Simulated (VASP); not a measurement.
AlAs:

```
Al As
1.0
     0.00000    2.83040    2.83040
     2.83040    0.00000    2.83040
     2.83040    2.83040    0.00000
Al As
1 1
Cartesian
  0.0000 0.0000 0.0000
  4.2456 4.2456 4.2456
```

- Program: VASP 6.6.1
- Task: relaxation of cell and atoms
- Functional: PBE
- Potentials or basis: VASP PAW PBE potentials, release 64 (Al, As)
- Cutoff: 500 eV
- k mesh: 8 × 8 × 8
- Occupations: gaussian, width 0.02 eV
- Spin: no spin polarisation

At the start: pressure 2.8 GPa; volume 22.67 Å³/atom.

Problem. How do energy, volume and symmetry change on relaxing?

Solution. Over 3 steps the energy falls by 7.3 meV/atom and the volume is 23.55 Å³/atom (+3.9 %); space group F-43m (No. 216, to 0.1 Å) before and after.

Step by step:
```csv
step,energy change (eV),largest force (eV/Å),pressure (GPa),volume (Å³)
1,0.0000,0.0000,2.77,45.35
2,-0.0113,0.0000,-1.18,47.97
3,-0.0146,0.0000,0.01,47.10
```

Final structure:
```
CELL_PARAMETERS angstrom
0.00000 2.86629 2.86629
2.86629 0.00000 2.86629
2.86629 2.86629 0.00000
ATOMIC_POSITIONS crystal
Al 0.00000 0.00000 0.00000
As 0.75000 0.75000 0.75000
```

Run time: the PBE cell relaxation behind this (2 atoms in its input) took 40 s of wall time on one MPI rank of AMD EPYC 7R43 (Zen 3). The command was `mpirun -np 1 vasp_std > vasp.out`. The host was shared with other jobs, which can slow a run.
